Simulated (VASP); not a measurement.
# TaN (P-62m) in VASP: single point with r2SCAN

Aim: the single point of TaN with r2SCAN.

Everything below comes from runs of VASP 6.6.1. Logs are shortened: lines on timing, memory, paths and dates and some standing lists are left out, and cuts for length are marked.

### 1 The cell of the first run

Symmetry: P-62m, No. 189, hexagonal system. Conventional cell: a = 5.157 Å, b = 5.157 Å, c = 2.891 Å, α = 90.00°, β = 90.00°, γ = 120.00°. Ta (site symmetry -6) has 6 N at 2.15 Å and 5 Ta at 2.89 to 2.98 Å within 3.0 Å. Within 2.7 Å of Ta (site symmetry -62m) lie 3 N at 2.03 Å. Within 2.9 Å of N (site symmetry m2m) lie 5 Ta at 2.03 to 2.15 Å and 6 N at 2.75 to 2.89 Å.

### 2 Single point, r2SCAN

POSCAR

```
TaN
1.0
    5.1567997231      0.0000000000      0.0000000000
   -2.5783998615      4.4659195625      0.0000000000
    0.0000000000      0.0000000000      2.8905530726
Ta N
3 3
Direct
    0.3333333333      0.6666666667      0.5000000000
    0.6666666667      0.3333333333      0.5000000000
    0.0000000000      0.0000000000      0.0000000000
    0.3934008486      0.0000000000      0.0000000000
    0.6065991514      0.6065991514      0.0000000000
    0.0000000000      0.3934008486      0.0000000000
```

INCAR.step1

```
ALGO = Normal ; EDIFF = 1E-5
ENCUT = 770 ; GGA = PE
GGA_COMPAT = F ; ISMEAR = 0
LASPH = T ; LCHARG = F
LREAL = F ; LWAVE = T
NBANDS = 36 ; NELM = 120
PREC = Accurate ; SIGMA = 0.1
```

INCAR.step2

```
ALGO = Normal ; EDIFF = 1E-6
ENCUT = 770 ; GGA_COMPAT = F
ISIF = 2 ; ISMEAR = 0
ISTART = 1 ; LASPH = T
LCHARG = T ; LELF = T
LMIXTAU = T ; LREAL = F
LVHAR = T ; LWAVE = F
METAGGA = R2SCAN ; NBANDS = 36
NELM = 120 ; PREC = Accurate
SIGMA = 0.1
```

KPOINTS

```
k-points
0
Gamma
  12 12 12
```

Potentials or basis: VASP PAW PBE potentials, release 64 (Ta_sv_GW, N).

Started as:

```bash
$ cat potpaw_PBE.64/Ta_sv_GW/POTCAR potpaw_PBE.64/N/POTCAR > POTCAR
$ cp INCAR.step1 INCAR
$ mpirun -np 1 vasp_std > vasp.out
$ cp INCAR.step2 INCAR
$ mpirun -np 1 vasp_std > vasp.out
```

OUTCAR:

```text
EDIFF = 1E-6
   ENCUT = 770
   ISIF = 2
   ISMEAR = 0
   ISTART = 1
   LASPH = T
   LREAL = F
   METAGGA = R2SCAN
   NELM = 120
   PREC = Accurate

 ion  position               nearest neighbor table
   1  0.333  0.667  0.500-   4 2.15   4 2.15   6 2.15   6 2.15   5 2.15   5 2.15   2 2.98   2 2.98
                             2 2.98
   2  0.667  0.333  0.500-   6 2.15   6 2.15   4 2.15   4 2.15   5 2.15   5 2.15   1 2.98   1 2.98
                             1 2.98
   3  0.000  0.000  0.000-   4 2.03   6 2.03   5 2.03
   4  0.393  0.000  0.000-   3 2.03   1 2.15   1 2.15   2 2.15   2 2.15
   5  0.607  0.607  0.000-   3 2.03   1 2.15   1 2.15   2 2.15   2 2.15
   6  0.000  0.393  0.000-   3 2.03   2 2.15   2 2.15   1 2.15   1 2.15

  LATTYP: Found a hexagonal cell.
 ALAT       =     5.1567997231
 C/A-ratio  =     0.5605323510

  Lattice vectors:

 A1 = (   5.1567997231,   0.0000000000,   0.0000000000)
 A2 = (  -2.5783998615,   4.4659195625,   0.0000000000)
 A3 = (   0.0000000000,   0.0000000000,   2.8905530726)

Analysis of symmetry for initial positions (statically):
=====================================================================
 Subroutine PRICEL returns:
 Original cell was already a primitive cell.

 Routine SETGRP: Setting up the symmetry group for a
 hexagonal supercell.

 Subroutine GETGRP returns: Found 12 space group operations
 (whereof 12 operations were pure point group operations)
 out of a pool of 24 trial point group operations.

The static configuration has the point symmetry D_3h.

Analysis of symmetry for dynamics (positions and initial velocities):
=====================================================================
 Subroutine PRICEL returns:
 Original cell was already a primitive cell.

 Routine SETGRP: Setting up the symmetry group for a
 hexagonal supercell.

 Subroutine GETGRP returns: Found 12 space group operations
 (whereof 12 operations were pure point group operations)
 out of a pool of 24 trial point group operations.

The dynamic configuration has the point symmetry D_3h.

 Subroutine INISYM returns: Found 12 space group operations
 (whereof 12 operations are pure point group operations),
 and found     1 'primitive' translations

----------------------------------------------------------------------------------------

                                     Primitive cell

  volume of cell :      66.5690

  direct lattice vectors                    reciprocal lattice vectors
     5.156799723  0.000000000  0.000000000     0.193918720  0.111959025  0.000000000
    -2.578399861  4.465919562  0.000000000     0.000000000  0.223918050  0.000000000
     0.000000000  0.000000000  2.890553073     0.000000000  0.000000000  0.345954554

  length of vectors
     5.156799723  5.156799723  2.890553073     0.223918050  0.223918050  0.345954554

  position of ions in fractional coordinates (direct lattice)
     0.333333333  0.666666667  0.500000000
     0.666666667  0.333333333  0.500000000
     0.000000000  0.000000000  0.000000000
     0.393400849  0.000000000  0.000000000
     0.606599151  0.606599151  0.000000000
     0.000000000  0.393400849  0.000000000

  ion indices of the primitive-cell ions
   primitive index   ion index
                 1           1
                 2           2
                 3           3
                 4           4
                 5           5
                 6           6

----------------------------------------------------------------------------------------

 KPOINTS: k-points

Automatic generation of k-mesh.
 Grid dimensions read from file:
 generate k-points for:   12   12   12

 Generating k-lattice:

  Cartesian coordinates                     Fractional coordinates (reciprocal lattice)
     0.016159893  0.009329919  0.000000000     0.083333333  0.000000000  0.000000000
     0.000000000  0.018659838  0.000000000     0.000000000  0.083333333  0.000000000
     0.000000000  0.000000000  0.028829546     0.000000000  0.000000000  0.083333333

  Length of vectors
     0.018659838  0.018659838  0.028829546

  Shift w.r.t. Gamma in fractional coordinates (k-lattice)
     0.000000000  0.000000000  0.000000000

 Subroutine IBZKPT returns following result:
 ===========================================

 Found    133 irreducible k-points:

 Following reciprocal coordinates:
            Coordinates               Weight
  0.000000  0.000000  0.000000      1.000000
  0.083333 -0.000000  0.000000      6.000000
  0.166667  0.000000  0.000000      6.000000
  0.250000 -0.000000  0.000000      6.000000
  0.333333 -0.000000  0.000000      6.000000
  0.416667 -0.000000  0.000000      6.000000
[... 16 lines left out ...]
  0.250000 -0.000000  0.083333     12.000000
  0.333333 -0.000000  0.083333     12.000000
 [... further k-points ...]
   k-points           NKPTS =    133   k-points in BZ     NKDIM =    133   number of bands    NBANDS=     36
   number of dos      NEDOS =    301   number of ions     NIONS =      6
   total plane-waves  NPLWV =  64512
   dimension x,y,z NGX =    48 NGY =   48 NGZ =   28
   dimension x,y,z NGXF=    96 NGYF=   96 NGZF=   56
   ions per type =               3   3
   NGX,Y,Z   is equivalent  to a cutoff of  15.47, 15.47, 16.10 a.u.
   NGXF,Y,Z  is equivalent  to a cutoff of  30.95, 30.95, 32.21 a.u.
 SYSTEM =  unknown system
   PREC   = accura    normal or accurate (medium, high low for compatibility)
   ISTART =      1    job   : 0-new  1-cont  2-samecut
   ICHARG =      0    charge: 1-file 2-atom 10-const
   ISPIN  =      1    spin polarized calculation?
   LNONCOLLINEAR =      F non collinear calculations
   LSORBIT =      F    spin-orbit coupling
   LASPH  =      T    aspherical Exc in radial PAW
   ENCUT  =  770.0 eV  56.59 Ry    7.52 a.u.  11.67 11.67  6.54*2*pi/ulx,y,z
   NELM   =    120;   NELMIN=  2; NELMDL=  0     # of ELM steps
   EDIFF  = 0.1E-05   stopping-criterion for ELM
   LREAL  =      F    real-space projection
   EDIFFG = 0.1E-04   stopping-criterion for IOM
   NSW    =      0    number of steps for IOM
   IBRION =     -1    ionic relax: 0-MD 1-quasi-New 2-CG
   NFREE  =      0    steps in history (QN), initial steepest desc. (CG)
   ISIF   =      2    stress and relaxation
   ISYM   =      2    0-nonsym 1-usesym 2-fastsym
   POTIM  = 0.5000    time-step for ionic-motion
   TEBEG  =    0.0;   TEEND  =   0.0 temperature during run
   PSTRESS=    0.0 pullay stress
   NELECT =      54.0000    total number of electrons
   NUPDOWN=      -1.0000    fix difference up-down
   EMIN   =  10.00;   EMAX   =-10.00  energy-range for DOS
   EFERMI =   0.00;   METHOD = LEGACY
   ISMEAR =     0;   SIGMA  =   0.10  broadening in eV -4-tet -1-fermi 0-gaus
   EFERMI_NEDOS =   21; number of points for ismear=-14 and -15
   IALGO  =     38    algorithm
   IMIX   =      4    mixing-type and parameters
     AMIX     =   0.40;   BMIX     =  1.00
     AMIX_MAG =   1.60;   BMIX_MAG =  1.00
  volume/ion in A,a.u.               =      11.09        74.87
  Fermi-wavevector in a.u.,A,eV,Ry     =   1.526800  2.885233 31.716774  2.331117
  Thomas-Fermi vector in A             =   2.634783
   LORBIT       =      0    0 simple, 1 ext, 2 COOP (PROOUT), +10 PAW based schemes
   METAGGA = R2SCAN    functional components
   LHFCALC =     F    Hartree Fock is set to
   AEXX    =    0.0000 exact exchange contribution
   IVDW    =     0    specifies the selected vdW correction
   LEPSILON=     F    determine dielectric tensor
   LRPA    =     F    only Hartree local field effects (RPA)
 non-spin polarized calculation
 Gauss-broadening in eV      SIGMA  =   0.10
  energy-cutoff  :      770.00
  volume of cell :       66.57
 maximum number of plane-waves:      3271
 NGX is ok and might be reduce to    48

 number of electron      53.9999997 magnetization

 Free energy of the ion-electron system (eV)
  ---------------------------------------------------
  ext. energy  EPLUGINS =         0.00000000
  ---------------------------------------------------
  free energy    TOTEN  =      -188.94185560 eV

  energy without entropy =     -188.93966017  energy(sigma->0) =     -188.94075788

 E-fermi :  12.7115     XC(G=0): -14.4117

 val. band max:       12.6815281677   @ k =   0.0833  -0.0000   0.3333
 cond. band min:      12.7356158849   @ k =   0.2500  -0.0000   0.4167
 fundamental gap:      0.0540877171
 Fermi energy:        12.7115381015

 k-point     1 :       0.0000    0.0000    0.0000
  band No.  band energies     occupation
      1     -58.8592      2.00000
      2     -58.8063      2.00000
      3     -58.1750      2.00000
      4     -24.9496      2.00000
      5     -24.9496      2.00000
      6     -24.5576      2.00000
[... 28 lines left out ...]
     35      16.1159      0.00000
     36      16.1159      0.00000

 k-point     2 :       0.0833   -0.0000    0.0000
  band No.  band energies     occupation
      1     -58.8583      2.00000
      2     -58.8071      2.00000
      3     -58.1750      2.00000
      4     -24.9569      2.00000
      5     -24.9485      2.00000
      6     -24.5498      2.00000
[... 28 lines left out ...]
     35      16.0902      0.00000
     36      16.1729      0.00000

 k-point     3 :       0.1667    0.0000    0.0000
  band No.  band energies     occupation
      1     -58.8560      2.00000
      2     -58.8094      2.00000
      3     -58.1751      2.00000
      4     -24.9756      2.00000
      5     -24.9420      2.00000
      6     -24.5345      2.00000
[... 28 lines left out ...]
     35      16.1238      0.00000
     36      16.3314      0.00000
[... 742 lines left out ...]
 k-point    23 :       0.2500   -0.0000    0.0833
  band No.  band energies     occupation
      1     -58.8489      2.00000
      2     -58.8097      2.00000
      3     -58.1721      2.00000
      4     -24.9854      2.00000
      5     -24.9118      2.00000
      6     -24.5233      2.00000
[... 28 lines left out ...]
     35      16.4338      0.00000
     36      16.9038      0.00000

 k-point    24 :       0.3333   -0.0000    0.0833
  band No.  band energies     occupation
      1     -58.8444      2.00000
      2     -58.8141      2.00000
      3     -58.1722      2.00000
      4     -25.0054      2.00000
      5     -24.8798      2.00000
      6     -24.5488      2.00000
[... 28 lines left out ...]
     35      16.6040      0.00000
     36      16.8557      0.00000

 [... further k-points ...]

------------------------ aborting loop because EDIFF is reached ----------------------------------------

  FORCE on cell =-STRESS in cart. coord.  units (eV):
  Direction    XX          YY          ZZ          XY          YZ          ZX
  --------------------------------------------------------------------------------------
  -------------------------------------------------------------------------------------
  Total        3.4475951      3.4475951      3.3757727      0.0000000      0.0000000      0.0000000
  in kB       82.9764277     82.9764277     81.2478111      0.0000000      0.0000000      0.0000000
  external PRESSURE =      82.4002221 kB  Pullay stress =       0.0000000 kB

 VOLUME and BASIS-vectors are now :
 -----------------------------------------------------------------------------
  energy-cutoff  :      770.00
  volume of cell :       66.57
      direct lattice vectors                 reciprocal lattice vectors
     5.156799723  0.000000000  0.000000000     0.193918720  0.111959025  0.000000000
    -2.578399861  4.465919562  0.000000000     0.000000000  0.223918050  0.000000000
     0.000000000  0.000000000  2.890553073     0.000000000  0.000000000  0.345954554

 POSITION                                       TOTAL-FORCE (eV/Angst)
 -----------------------------------------------------------------------------------
     -0.00000      2.97728      1.44528        -0.000000      0.000000     -0.000000
      2.57840      1.48864      1.44528        -0.000000      0.000000     -0.000000
      0.00000      0.00000      0.00000        -0.000000      0.000000     -0.000000
      2.02869      0.00000      0.00000         0.016813      0.000000      0.000000
      1.56406      2.70902      0.00000        -0.008407     -0.014561     -0.000000
     -1.01434      1.75690      0.00000        -0.008407      0.014561     -0.000000
 -----------------------------------------------------------------------------------
    total drift:                               -0.000001     -0.000001      0.000000

  FREE ENERGIE OF THE ION-ELECTRON SYSTEM (eV)
  ---------------------------------------------------
  free  energy   TOTEN  =      -188.9418555973 eV

  energy  without entropy=     -188.9396601689  energy(sigma->0) =     -188.94075788
```

Wall time 16 min (1 thread of Intel Xeon 6975P-C (Granite Rapids), shared host); peak memory 0.61 GiB.

What came out:

| Quantity | Value |
| --- | --- |
| Free energy | -188.9419 eV |
| Pressure | 8.2 GPa |
| Largest force | 0.017 eV/Å |
| Band gap on the k mesh | zero (bands 27 and 28 overlap by 3.33 eV) |

Forces on the atoms (eV/Å):
```
Ta   0.000  0.000  0.000
Ta   0.000  0.000  0.000
Ta   0.000  0.000  0.000
N    0.017  0.000  0.000
N   -0.008 -0.015  0.000
N   -0.008  0.015  0.000
```

Levels at points of the mesh, in eV from the Fermi level:
```
           k point  band 25  band 26  band 27  band 28  band 29  band 30
(0.00, 0.00, 0.00)    -3.71    -2.07    -1.06    -1.06     0.67     0.67
(0.50, 0.00, 0.00)    -4.29    -3.09    -2.84     1.31     1.96     2.05
(0.00, 0.00, 0.50)    -3.16    -3.16     1.93     2.02     2.02     2.42
(0.50, 0.00, 0.50)    -3.55    -2.22    -1.09     0.50     1.56     3.46
```

Caveat: the cell stands under pressure; the PAW data sets were made with another functional, which shifts forces and pressure a little; spin-orbit coupling is left out, which moves the levels of the heavy elements.

The gap in the log of VASP goes by the Fermi energy; the results here count the filled bands.